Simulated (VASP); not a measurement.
# Ba (Im-3m) in VASP: notebook, part 2 of 3

VASP 6.6.1. The steps go on from the part before.

## 3. Single point, RPBE+D3(BJ), non-collinear spin, typed start (60.47 Å³/atom)

This run uses another cell than the first one, of 60.47 Å³/atom.

The input, INCAR:

```
  PREC = Accurate
  ENCUT = 520
  EDIFF = 1E-6
  ISMEAR = -1
  SIGMA = 0.1
  LREAL = F
  LASPH = T
  NELM = 150
  ALGO = Normal
  ISIF = 2
  LWAVE = F
  LCHARG = F
  LNONCOLLINEAR = T
  MAGMOM = 0.354 0.354 0
  LORBIT = 11
  GGA = RP
  IVDW = 12
  NBANDS = 21
```

The input, KPOINTS:

```
regular mesh
0
Gamma
  6 6 6
```

The input, POSCAR:

```
Ba
1.0
   -2.4726242257      2.4726242257      2.4726242257
    2.4726242257     -2.4726242257      2.4726242257
    2.4726242257      2.4726242257     -2.4726242257
Ba
1
Direct
    0.0000000000      0.0000000000      0.0000000000
```

Potentials or basis: VASP PAW PBE potentials, release 64 (Ba_sv).

The run is started by

```bash
$ cat potpaw_PBE.64/Ba_sv/POTCAR > POTCAR
$ mpirun -np 1 vasp_ncl > vasp.out
```

OUTCAR:

```text
PREC = Accurate
   ENCUT = 520
   EDIFF = 1E-6
   ISMEAR = -1
   LREAL = F
   LASPH = T
   NELM = 150
   ISIF = 2
   LNONCOLLINEAR = T
   LORBIT = 11
   GGA = RP
   IVDW = 12
 IVDW          = 12

 ion  position               nearest neighbor table
   1  0.000  0.000  0.000-

  LATTYP: Found a body centered cubic cell.
 ALAT       =     4.9452484514

  Lattice vectors:

 A1 = (  -2.4726242257,   2.4726242257,   2.4726242257)
 A2 = (   2.4726242257,  -2.4726242257,   2.4726242257)
 A3 = (   2.4726242257,   2.4726242257,  -2.4726242257)

Analysis of symmetry for initial positions (statically):
=====================================================================
 Subroutine PRICEL returns:
 Original cell was already a primitive cell.

 Routine SETGRP: Setting up the symmetry group for a
 body centered cubic supercell.

 Subroutine GETGRP returns: Found 48 space group operations
 (whereof 48 operations were pure point group operations)
 out of a pool of 48 trial point group operations.

The static configuration has the point symmetry O_h .

Analysis of symmetry for dynamics (positions and initial velocities):
=====================================================================
 Subroutine PRICEL returns:
 Original cell was already a primitive cell.

 Routine SETGRP: Setting up the symmetry group for a
 body centered cubic supercell.

 Subroutine GETGRP returns: Found 48 space group operations
 (whereof 48 operations were pure point group operations)
 out of a pool of 48 trial point group operations.

The dynamic configuration has the point symmetry O_h .

Analysis of structural, dynamic, and magnetic symmetry:
=====================================================================
 Subroutine PRICEL returns:
 Original cell was already a primitive cell.

 Routine SETGRP: Setting up the symmetry group for a
 body centered cubic supercell.

 Subroutine GETGRP returns: Found  4 space group operations
 (whereof  4 operations were pure point group operations)
 out of a pool of 48 trial point group operations.

The overall configuration has the point symmetry C_2h.

 Subroutine INISYM returns: Found  4 space group operations
 (whereof  4 operations are pure point group operations),
 and found     1 'primitive' translations

----------------------------------------------------------------------------------------

                                     Primitive cell

  volume of cell :      60.4692

  direct lattice vectors                    reciprocal lattice vectors
    -2.472624226  2.472624226  2.472624226     0.000000000  0.202214309  0.202214309
     2.472624226 -2.472624226  2.472624226     0.202214309  0.000000000  0.202214309
     2.472624226  2.472624226 -2.472624226     0.202214309  0.202214309  0.000000000

  length of vectors
     4.282710787  4.282710787  4.282710787     0.285974219  0.285974219  0.285974219

  position of ions in fractional coordinates (direct lattice)
     0.000000000  0.000000000  0.000000000

  ion indices of the primitive-cell ions
   primitive index   ion index
                 1           1

[... 55 lines left out ...]
   total plane-waves  NPLWV =  32768
   dimension x,y,z NGX =    32 NGY =   32 NGZ =   32
   dimension x,y,z NGXF=    64 NGYF=   64 NGZF=   64
   ions per type =               1
   NGX,Y,Z   is equivalent  to a cutoff of  12.42, 12.42, 12.42 a.u.
   NGXF,Y,Z  is equivalent  to a cutoff of  24.84, 24.84, 24.84 a.u.
 SYSTEM =  unknown system
   PREC   = accura    normal or accurate (medium, high low for compatibility)
   ISTART =      0    job   : 0-new  1-cont  2-samecut
   ICHARG =      2    charge: 1-file 2-atom 10-const
   ISPIN  =      1    spin polarized calculation?
   LNONCOLLINEAR =      T non collinear calculations
   LSORBIT =      F    spin-orbit coupling
   LASPH  =      T    aspherical Exc in radial PAW
   ENCUT  =  520.0 eV  38.22 Ry    6.18 a.u.   7.96  7.96  7.96*2*pi/ulx,y,z
   NELM   =    150;   NELMIN=  2; NELMDL= -5     # of ELM steps
   EDIFF  = 0.1E-05   stopping-criterion for ELM
   LREAL  =      F    real-space projection
   EDIFFG = 0.1E-04   stopping-criterion for IOM
   NSW    =      0    number of steps for IOM
   IBRION =     -1    ionic relax: 0-MD 1-quasi-New 2-CG
   NFREE  =      0    steps in history (QN), initial steepest desc. (CG)
   ISIF   =      2    stress and relaxation
   ISYM   =      2    0-nonsym 1-usesym 2-fastsym
   POTIM  = 0.5000    time-step for ionic-motion
   TEBEG  =    0.0;   TEEND  =   0.0 temperature during run
   PSTRESS=    0.0 pullay stress
   NELECT =      10.0000    total number of electrons
   NUPDOWN=      -1.0000    fix difference up-down
   EMIN   =  10.00;   EMAX   =-10.00  energy-range for DOS
   EFERMI =   0.00;   METHOD = LEGACY
   ISMEAR =    -1;   SIGMA  =   0.10  broadening in eV -4-tet -1-fermi 0-gaus
   EFERMI_NEDOS =   21; number of points for ismear=-14 and -15
   IALGO  =     38    algorithm
   IMIX   =      4    mixing-type and parameters
     AMIX     =   0.40;   BMIX     =  1.00
     AMIX_MAG =   1.60;   BMIX_MAG =  1.00
  volume/ion in A,a.u.               =      60.47       408.07
  Fermi-wavevector in a.u.,A,eV,Ry     =   0.898594  1.698096 10.986306  0.807471
  Thomas-Fermi vector in A             =   2.021322
   LORBIT       =     11    0 simple, 1 ext, 2 COOP (PROOUT), +10 PAW based schemes
   GGA     = RP    functional components
   LHFCALC =     F    Hartree Fock is set to
   AEXX    =    0.0000 exact exchange contribution
   IVDW    =    12    specifies the selected vdW correction
   LEPSILON=     F    determine dielectric tensor
   LRPA    =     F    only Hartree local field effects (RPA)
  energy-cutoff  :      520.00
  volume of cell :       60.47
 maximum number of plane-waves:      3276
   NGX = 15   NGY = 15   NGZ = 15

 number of electron      10.0000000 magnetization       0.3540000      0.3540000      0.0000000

 number of electron       9.9999999 magnetization       0.0004551      0.0004551     -0.0000000

 number of electron       9.9999999 magnetization       0.0000908      0.0000908      0.0000000

 number of electron       9.9999999 magnetization      -0.0001747     -0.0001747      0.0000000

 Free energy of the ion-electron system (eV)
  ---------------------------------------------------
  ext. energy  EPLUGINS =         0.00000000
  ---------------------------------------------------
  free energy    TOTEN  =        -1.67619913 eV

  energy without entropy =       -1.62666900  energy(sigma->0) =       -1.65143406

 E-fermi :   1.9247     XC(G=0):  -7.4286

 val. band max:        1.8900649728   @ k =   0.3333   0.3333  -0.3333
 cond. band min:       1.9804520501   @ k =   0.1667   0.1667   0.3333
 fundamental gap:      0.0903870772
 Fermi energy:         1.9246525731

 k-point     1 :       0.0000    0.0000    0.0000
  band No.  band energies     occupation
      1     -26.9557      1.00000
      2     -26.9555      1.00000
      3     -11.8954      1.00000
      4     -11.8954      1.00000
      5     -11.8954      1.00000
      6     -11.8953      1.00000
[... 565 lines left out ...]
     20       7.1170      0.00000
     21       8.2659      0.00000

 [... further k-points ...]

------------------------ aborting loop because EDIFF is reached ----------------------------------------

 Edisp (eV)   -1.38901

 E8    (eV) :    -1.0727

  FORCE on cell =-STRESS in cart. coord.  units (eV):
  Direction    XX          YY          ZZ          XY          YZ          ZX
  --------------------------------------------------------------------------------------
  -------------------------------------------------------------------------------------
  Total      -2.19285    -2.19285    -2.19285    -0.00001    -0.00000     0.00000
  in kB     -58.10114   -58.10114   -58.10124    -0.00018    -0.00000     0.00000
  external pressure =      -58.10 kB  Pullay stress =        0.00 kB

 VOLUME and BASIS-vectors are now :
 -----------------------------------------------------------------------------
  energy-cutoff  :      520.00
  volume of cell :       60.47
      direct lattice vectors                 reciprocal lattice vectors
    -2.472624226  2.472624226  2.472624226     0.000000000  0.202214309  0.202214309
     2.472624226 -2.472624226  2.472624226     0.202214309  0.000000000  0.202214309
     2.472624226  2.472624226 -2.472624226     0.202214309  0.202214309  0.000000000

 POSITION                                       TOTAL-FORCE (eV/Angst)
 -----------------------------------------------------------------------------------
      0.00000      0.00000      0.00000        -0.000000     -0.000000      0.000000
 -----------------------------------------------------------------------------------
    total drift:                               -0.000000      0.000000     -0.000000

  FREE ENERGIE OF THE ION-ELECTRON SYSTEM (eV)
  ---------------------------------------------------
  free  energy   TOTEN  =        -3.0652060965 eV

  energy  without entropy=       -3.0156759706  energy(sigma->0) =       -3.04044103

 total charge

# of ion       s       p       d       tot
------------------------------------------
    1        2.069   5.563   0.289   7.922

 magnetization (x)

# of ion       s       p       d       tot
------------------------------------------
    1       -0.000  -0.000  -0.000  -0.000

 magnetization (y)

# of ion       s       p       d       tot
------------------------------------------
    1       -0.000  -0.000  -0.000  -0.000

 magnetization (z)

# of ion       s       p       d       tot
------------------------------------------
    1        0.000   0.000   0.000   0.000
```

Run time: 64 s. Hardware: 1 thread of AMD EPYC 9R45 (Zen 5), shared host; peak memory 0.34 GiB.

Results:

```yaml
Free_energy: -3.0652 eV
Pressure: -5.8 GPa
Band_gap_on_the_k_mesh: zero (bands 10 and 11 overlap by 0.74 eV)
Net_moment: 0.00 μB per cell
Valence_electrons_inside_the_program's_atomic_spheres: Ba 7.92
Dispersion_energy_per_atom: -1.389 eV
```

Levels at points of the mesh, in eV from the Fermi level:
```
           k point  band 6  band 7  band 8  band 9  band 10  band 11  band 12  band 13  band 14  band 15
(0.00, 0.00, 0.00)  -13.82  -13.82  -13.82   -2.78    -2.78     1.89     1.89     1.89     1.89     1.89
(0.50, 0.00, 0.00)  -13.98  -13.82  -13.82   -0.93    -0.93     0.69     0.69     1.32     1.32     3.31
(0.00, 0.50, 0.00)  -13.98  -13.82  -13.82   -0.93    -0.93     0.69     0.69     1.32     1.32     3.31
(0.00, 0.00, 0.50)  -13.98  -13.82  -13.82   -0.93    -0.93     0.69     0.69     1.32     1.32     3.31
(0.50, 0.50, 0.00)  -13.98  -13.82  -13.82   -0.93    -0.93     0.69     0.69     1.32     1.32     3.31
(0.50, 0.50, 0.50)  -14.18  -14.18  -14.18   -0.64    -0.64    -0.64    -0.64     4.55     4.55     4.55
```

Moments on the atoms (μB; x, y, z):
```
Ba  0.00 0.00 0.00
```

Caveat: the cell stands under tension; the dispersion term is far too large for a dense solid, which distorts pressure and volume; the PAW data sets were made with another functional, which shifts forces and pressure a little; spin-orbit coupling is left out, which moves the levels of the heavy elements.

## 4. Single point, RPBE+D3(BJ), non-collinear spin, typed start (61.73 Å³/atom)

This run uses another cell than the first one, of 61.73 Å³/atom.

The input, INCAR:

```
PREC = Accurate
ENCUT = 520
EDIFF = 1E-7
ISMEAR = -1
SIGMA = 0.1
LREAL = F
LASPH = T
NELM = 150
ALGO = Normal
ISIF = 2
LWAVE = F
LCHARG = T
LNONCOLLINEAR = T
MAGMOM = 0.354 0.354 0
LORBIT = 11
GGA = RP
IVDW = 12
LVHAR = T
NBANDS = 21
```

The input, KPOINTS:

```
Automatic mesh
0
Gamma
  6 6 6
```

The input, POSCAR:

```
Ba
1.0
   -2.4896773455      2.4896773455      2.4896773455
    2.4896773455     -2.4896773455      2.4896773455
    2.4896773455      2.4896773455     -2.4896773455
Ba
1
Direct
    0.0000000000      0.0000000000      0.0000000000
```

The run is started by

```bash
$ cat potpaw_PBE.64/Ba_sv/POTCAR > POTCAR
$ mpirun -np 1 vasp_ncl > vasp.out
```

It took 77 s on 1 thread of AMD EPYC 9R45 (Zen 5), shared host; peak memory 0.35 GiB.

It converged, with:

| Property | Result |
| --- | --- |
| Free energy | -3.0200 eV |
| Pressure | -5.7 GPa |
| Band gap on the k mesh | zero (bands 10 and 11 overlap by 0.71 eV) |
| Net moment | 0.00 μB per cell |
| Valence electrons inside the program's atomic spheres | Ba 7.92 |
| Dispersion energy per atom | -1.335 eV |

Levels at points of the mesh, in eV from the Fermi level:
```csv
k point,band 7,band 8,band 9,band 10,band 11,band 12,band 13,band 14
"(0.00, 0.00, 0.00)",-13.87,-13.87,-2.77,-2.77,1.86,1.86,1.86,1.86
"(0.50, 0.00, 0.00)",-13.87,-13.87,-0.92,-0.92,0.69,0.69,1.25,1.25
"(0.00, 0.50, 0.00)",-13.87,-13.87,-0.92,-0.92,0.69,0.69,1.25,1.25
"(0.00, 0.00, 0.50)",-13.87,-13.87,-0.92,-0.92,0.69,0.69,1.25,1.25
"(0.50, 0.50, 0.00)",-13.87,-13.87,-0.92,-0.92,0.69,0.69,1.25,1.25
"(0.50, 0.50, 0.50)",-14.20,-14.20,-0.61,-0.61,-0.61,-0.61,4.44,4.44
```

Moments on the atoms (μB; x, y, z):
```
Ba  0.00 0.00 0.00
```

Caveat: the cell stands under tension; the dispersion term is far too large for a dense solid, which distorts pressure and volume; the PAW data sets were made with another functional, which shifts forces and pressure a little; spin-orbit coupling is left out, which moves the levels of the heavy elements.

## 5. Single point, RPBE+D3(BJ), non-collinear spin, typed start (62.99 Å³/atom)

This run uses another cell than the first one, of 62.99 Å³/atom.

The input, INCAR:

```
SYSTEM = Ba
PREC = Accurate
ENCUT = 520
EDIFF = 1E-6
ISMEAR = -1
SIGMA = 0.1
LREAL = .FALSE.
LASPH = .TRUE.
NELM = 150
ALGO = Normal
ISIF = 2
LWAVE = .FALSE.
LCHARG = .FALSE.
LNONCOLLINEAR = .TRUE.
MAGMOM = 0.354 0.354 0
LORBIT = 11
GGA = RP
IVDW = 12
NBANDS = 21
```

The input, KPOINTS:

```
Automatic mesh
0
G
  6 6 6
  0 0 0
```

The input, POSCAR:

```
Ba
1.0
   -2.5065000000      2.5065000000      2.5065000000
    2.5065000000     -2.5065000000      2.5065000000
    2.5065000000      2.5065000000     -2.5065000000
Ba
1
Direct
    0.0000000000      0.0000000000      0.0000000000
```

The run is started by

```bash
$ cat potpaw_PBE.64/Ba_sv/POTCAR > POTCAR
$ mpirun -np 1 vasp_ncl > vasp.out
```

It took 74 s on 1 thread of AMD EPYC 9R45 (Zen 5), shared host; peak memory 0.35 GiB.

It converged, with:

```yaml
Free_energy: -2.9757 eV
Pressure: -5.6 GPa
Band_gap_on_the_k_mesh: zero (bands 10 and 11 overlap by 0.68 eV)
Net_moment: 0.00 μB per cell
Valence_electrons_inside_the_program's_atomic_spheres: Ba 7.91
Dispersion_energy_per_atom: -1.283 eV
```

Levels at points of the mesh, in eV from the Fermi level:
```tsv
k point	band 8	band 9	band 10	band 11	band 12	band 13
(0.00, 0.00, 0.00)	-13.91	-2.76	-2.76	1.84	1.84	1.84
(0.50, 0.00, 0.00)	-13.92	-0.90	-0.90	0.69	0.69	1.19
(0.00, 0.50, 0.00)	-13.92	-0.90	-0.90	0.69	0.69	1.19
(0.00, 0.00, 0.50)	-13.92	-0.90	-0.90	0.69	0.69	1.19
(0.50, 0.50, 0.00)	-13.92	-0.90	-0.90	0.69	0.69	1.19
(0.50, 0.50, 0.50)	-14.23	-0.58	-0.58	-0.58	-0.58	4.34
```

Moments on the atoms (μB; x, y, z):
```
Ba  0.00 0.00 0.00
```

Caveat: the cell stands under tension; the dispersion term is far too large for a dense solid, which distorts pressure and volume; the PAW data sets were made with another functional, which shifts forces and pressure a little; spin-orbit coupling is left out, which moves the levels of the heavy elements.

[end of part 2 of 3]

The gap in the log of VASP goes by the Fermi energy; the results here count the filled bands.